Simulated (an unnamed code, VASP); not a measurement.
# Ga2GeSe2: VASP beside the unnamed code

```
Ga Ge Se
1.0
    -2.60522    2.60522    4.02341
     2.60522   -2.60522    4.02341
     2.60522    2.60522   -4.02341
Ga Ge Se
2 1 2
Direct
  0.34449 0.34449 0.00000
  0.65551 0.65551 0.00000
  0.00000 0.00000 0.00000
  0.75000 0.25000 0.50000
  0.25000 0.75000 0.50000
```

Change from the starting cell: species swapped into the NdCo2B2 type (I4/mmm, No. 139).

Alike in both runs: functional PBE; k mesh 10 × 10 × 10; occupations gaussian, width 0.1 eV; no spin polarisation.

The unnamed code relaxed the structure, and its values are those at the end. VASP's run is a single point on that final structure, the one shown.

|  | VASP | unnamed code |
| --- | --- | --- |
| version | VASP 6.6.1 | unnamed code |
| potentials or method | VASP PAW PBE potentials, release 64 (Ga_d, Ge_d, Se) | scalar-relativistic, plane waves, PAW |
| plane-wave cutoff (eV) | 520 | 420 |
| valence electrons in the cell | 52 | 72 |

```tsv
	VASP	unnamed code	unnamed code less VASP
gap on the k mesh at the Fermi level (eV)	none	none	-
pressure (GPa)	0.1	0.0	-0.09
```

A gap of «none» marks a metal or a gap that the smearing closes. With one functional, cell and mesh, what is left measures potentials, basis and numerics. VASP's potentials hold 52 valence electrons a cell and the unnamed code's 72, so a difference there can come from the potentials and not from the codes.

How long it took:

- unnamed code: 5.4 min of wall time on 1 thread of an Intel Xeon at 2.5 GHz (Skylake/Cascade Lake), started by `dft run input.yaml --threads 1 --pin off --max-ram 2560MiB --backend cpu --events-out ev --progress --plain --runs-dir out`.

Each run was timed once on a shared host, so it is rough. The unnamed code's time covers its whole relaxation, of 6 steps. The unnamed code was a development build. These times show the scale of the cost.
